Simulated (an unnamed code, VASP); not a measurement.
# Two plane-wave programs on Mg3Sb2

```
CELL_PARAMETERS angstrom
4.59387 0.00000 0.00000
-2.29693 3.97841 0.00000
0.00000 0.00000 7.71073
ATOMIC_POSITIONS crystal
Mg 0.33333 0.66667 0.62992
Mg 0.66667 0.33333 0.37008
Mg 0.00000 0.00000 0.00000
Sb 0.33333 0.66667 0.23043
Sb 0.66667 0.33333 0.76957
```

Change from the starting cell: strain along c alone, the other axes held, atoms relaxed: +6.0 %.

Alike in both runs: functional PBE; k mesh 12 × 12 × 6; occupations gaussian, width 0.01 eV; no spin polarisation.

The unnamed code relaxed the structure, and its values are those at the end. VASP's run is a single point on that final structure, the one shown.

|  | VASP | unnamed code |
| --- | --- | --- |
| version | VASP 6.6.1 | unnamed code |
| potentials or method | VASP PAW PBE potentials, release 64 (Mg, Sb) | scalar-relativistic, plane waves, PAW |
| plane-wave cutoff (eV) | 600 | 420 |
| valence electrons in the cell | 16 | 60 |

```tsv
	VASP	unnamed code	unnamed code less VASP
gap on the k mesh at the Fermi level (eV)	0.22	0.24	+0.021
least direct gap on the mesh (eV)	0.91	0.92	+0.006
pressure (GPa)	-1.9	-1.9	-0.02
rms of the force components (eV/Å)	0.005	0.000	-0.0051
```

The functional is the same, so the differences come from potentials, cutoffs and numerics. VASP's potentials hold 16 valence electrons a cell and the unnamed code's 60, so a difference there can come from the potentials and not from the codes. The unnamed code's warnings: stress scf threshold loose.

Spin-orbit coupling is off throughout.

Time and hardware:

|  | unnamed code | VASP |
| --- | --- | --- |
| wall time | 78 s | not given |
| run on | 1 thread | 1 core |
| processor | Arm Neoverse V1 | AMD EPYC 9755 |
| launch command | `dft run input.yaml --threads 1 --pin off --max-ram 2560MiB --backend cpu --events-out ev --progress --plain --runs-dir out` | `mpirun -np 1 vasp_std > vasp.out` |

Each run was timed once on a shared host, so it is rough. The unnamed code's time covers its whole relaxation, of 3 steps. The unnamed code was a development build. These times show the scale of the cost.
